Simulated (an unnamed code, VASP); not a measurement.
One calculation of Ti2Al6HF, two programs

Contents of INCAR:

```
SYSTEM = Ti2Al6HF
PREC = Accurate
ENCUT = 520
EDIFF = 1E-6
ISMEAR = 0
SIGMA = 0.1
LREAL = .FALSE.
LASPH = .TRUE.
NELM = 80
ALGO = Normal
ISIF = 2
LWAVE = .FALSE.
LCHARG = .FALSE.
LDIPOL = .TRUE.
IDIPOL = 3
DIPOL = 0.5 0.5 0.306
GGA = PE
NBANDS = 36
```

The input KPOINTS:

```
regular mesh
0
G
  6 6 1
  0 0 0
```

The input POSCAR:

```
Ti2Al6HF
1.0
    5.0969736979      0.0000000000      0.0000000000
    2.1961599276      4.5995676372      0.0000000000
    0.0000000000      0.0000000000     22.1361794262
Al Ti F H
6 2 1 1
Direct
    0.5000000000      0.0000000000      0.1806996557
    0.0000000000      0.5000000000      0.1806996557
    0.0000000000      0.0000000000      0.2421138078
    0.0000000000      0.5000000000      0.3076271417
    0.5000000000      0.0000000000      0.3076271417
    0.5000000000      0.5000000000      0.3675512052
    0.5000000000      0.5000000000      0.2421138078
    0.0000000000      0.0000000000      0.3646643711
   -0.1335105967      0.0000000000      0.4326030812
    0.1335105967      0.0000000000      0.4326030812
```

Input for the unnamed code:

```yaml
crystal:
  lattice:
    - [5.0969736979, 0.0, 0.0]
    - [2.1961599276, 4.5995676372, 0.0]
    - [0.0, 0.0, 22.1361794262]
  atoms:
    - { symbol: Al, position: [0.5, 0.0, 0.1806996557] }
    - { symbol: Al, position: [0.0, 0.5, 0.1806996557] }
    - { symbol: Ti, position: [0.5, 0.5, 0.2421138078] }
    - { symbol: Al, position: [0.0, 0.0, 0.2421138078] }
    - { symbol: Al, position: [0.0, 0.5, 0.3076271417] }
    - { symbol: Al, position: [0.5, 0.0, 0.3076271417] }
    - { symbol: Ti, position: [0.0, 0.0, 0.3646643711] }
    - { symbol: Al, position: [0.5, 0.5, 0.3675512052] }
    - { symbol: F, position: [-0.1335105967, 0.0, 0.4326030812] }
    - { symbol: H, position: [0.1335105967, 0.0, 0.4326030812] }
basis:
  ecutwfc: 420
kpoints:
  mp_grid: { grid: [6, 6, 1] }
hamiltonian:
  xc: pbe
  pseudopotentials: { kind: paw, paw: { folder: soft_1 } }
scf:
  occupations: { method: gaussian, width: 0.1 }
output:
  forces: true
  eigenvalues: true
efield:
  axis: 3
  dipole_correction: true
  ramp_width: 0.04
```

Alike in both runs: task single point; functional PBE; k mesh 6 × 6 × 1; occupations gaussian, width 0.1 eV; no spin polarisation.

|  | VASP | unnamed code |
| --- | --- | --- |
| version | VASP 6.6.1 | unnamed code |
| potentials or method | VASP PAW PBE potentials, release 64 (Al, Ti_sv, F, H) | scalar-relativistic, plane waves, PAW |
| plane-wave cutoff (eV) | 520 | 420 |
| valence electrons in the cell | 50 | 50 |

```tsv
	VASP	unnamed code	unnamed code less VASP
gap on the k mesh at the Fermi level (eV)	none	none	-
rms of the force components (eV/Å)	1.998	1.898	-0.0997
```

A gap of «none» marks a metal or a gap that the smearing closes. The functional is the same, so the differences come from potentials, cutoffs and numerics.

Cost of the runs:

- unnamed code: 42 s of wall time on 1 thread of an Arm Neoverse V1, started by `dft run input.yaml --threads 1 --pin off --max-ram 3072MiB --backend cpu --events-out ev --progress --plain --runs-dir out`.

Each run was timed once on a host shared with other jobs, which can slow it. A run may also have computed things that aren't shown. The unnamed code was a development build. These times show the scale of the cost.
